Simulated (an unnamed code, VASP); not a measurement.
## Si2W: VASP beside the unnamed code

INCAR

```
PREC = Accurate ; ENCUT = 520
EDIFF = 1E-7 ; ISMEAR = 0
SIGMA = 0.03 ; LREAL = F
LASPH = T ; NELM = 60
ALGO = Normal ; ISIF = 2
LWAVE = F ; LCHARG = F
GGA = PE ; NBANDS = 43
```

KPOINTS

```
Automatic mesh
0
Gamma
  9 9 6
```

The input POSCAR:

```
Si2W
1.0
    4.5428566490      0.0000000000      0.0000000000
   -2.2714283245      3.9342292638      0.0000000000
    0.0000000000      0.0000000000      6.8578963974
Si W
6 3
Direct
    0.8113193831      0.6226387663      0.5000000000
    0.1886806169      0.8113193831      0.8333333333
    0.6226387663      0.8113193831      0.1666666667
    0.1886806169      0.3773612337      0.5000000000
    0.8113193831      0.1886806169      0.8333333333
    0.3773612337      0.1886806169      0.1666666667
    0.0000000000      0.5000000000      0.1666666667
    0.5000000000      0.5000000000      0.8333333333
    0.5000000000      0.0000000000      0.5000000000
```

Input for the unnamed code:

```yaml
crystal:
  lattice:
    - [4.542856649, 0.0, 0.0]
    - [-2.2714283245, 3.9342292638, 0.0]
    - [0.0, 0.0, 6.8578963974]
  atoms:
    - { symbol: Si, position: [0.8113193831, 0.6226387663, 0.5] }
    - { symbol: Si, position: [0.1886806169, 0.8113193831, 0.8333333333] }
    - { symbol: Si, position: [0.6226387663, 0.8113193831, 0.1666666667] }
    - { symbol: Si, position: [0.1886806169, 0.3773612337, 0.5] }
    - { symbol: Si, position: [0.8113193831, 0.1886806169, 0.8333333333] }
    - { symbol: Si, position: [0.3773612337, 0.1886806169, 0.1666666667] }
    - { symbol: W, position: [0.0, 0.5, 0.1666666667] }
    - { symbol: W, position: [0.5, 0.5, 0.8333333333] }
    - { symbol: W, position: [0.5, 0.0, 0.5] }
basis:
  ecutwfc: 420
kpoints:
  mp_grid: { grid: [9, 9, 6] }
hamiltonian:
  xc: pbe
  pseudopotentials: { kind: paw, paw: { folder: soft_1 } }
scf:
  occupations: { method: gaussian, width: 0.03 }
output:
  forces: true
  stress: true
  eigenvalues: true
```

Alike in both runs: task single point; functional PBE; k mesh 9 × 9 × 6; occupations gaussian, width 0.03 eV; no spin polarisation.

|  | VASP | unnamed code |
| --- | --- | --- |
| version | VASP 6.6.1 | unnamed code |
| potentials or method | VASP PAW PBE potentials, release 64 (Si, W_sv) | scalar-relativistic, plane waves, PAW |
| plane-wave cutoff (eV) | 520 | 420 |
| valence electrons in the cell | 66 | 66 |

```tsv
	VASP	unnamed code	unnamed code less VASP
gap on the k mesh at the Fermi level (eV)	0.35	0.35	+0.001
least direct gap on the mesh (eV)	0.74	0.74	+0.002
pressure (GPa)	6.4	6.4	-0.03
traceless stress, the component that is largest in VASP (GPa)	-9.50	-9.54	-0.036
rms of the force components (eV/Å)	1.458	1.458	-0.0002
```

Atom by atom the forces differ by 0.000 eV/Å (rms over components). With one functional, cell and mesh, what is left measures potentials, basis and numerics.

Spin-orbit coupling is off throughout.

How long it took:

|  | VASP | unnamed code |
| --- | --- | --- |
| wall time | not given | 1.7 s |
| run on | 1 core | 4 threads |
| processor | Intel Xeon 8259CL | AMD EPYC 9R45 (Zen 5) |
| launch command | `mpirun -np 1 vasp_std > vasp.out` | `dft run input.yaml --threads 4 --pin off --max-ram 8192MiB --backend cpu --events-out ev --progress --plain --runs-dir out` |

Each run was timed once on a host shared with other jobs, which can slow it. A time includes anything else that the run computed. The unnamed code was a development build.
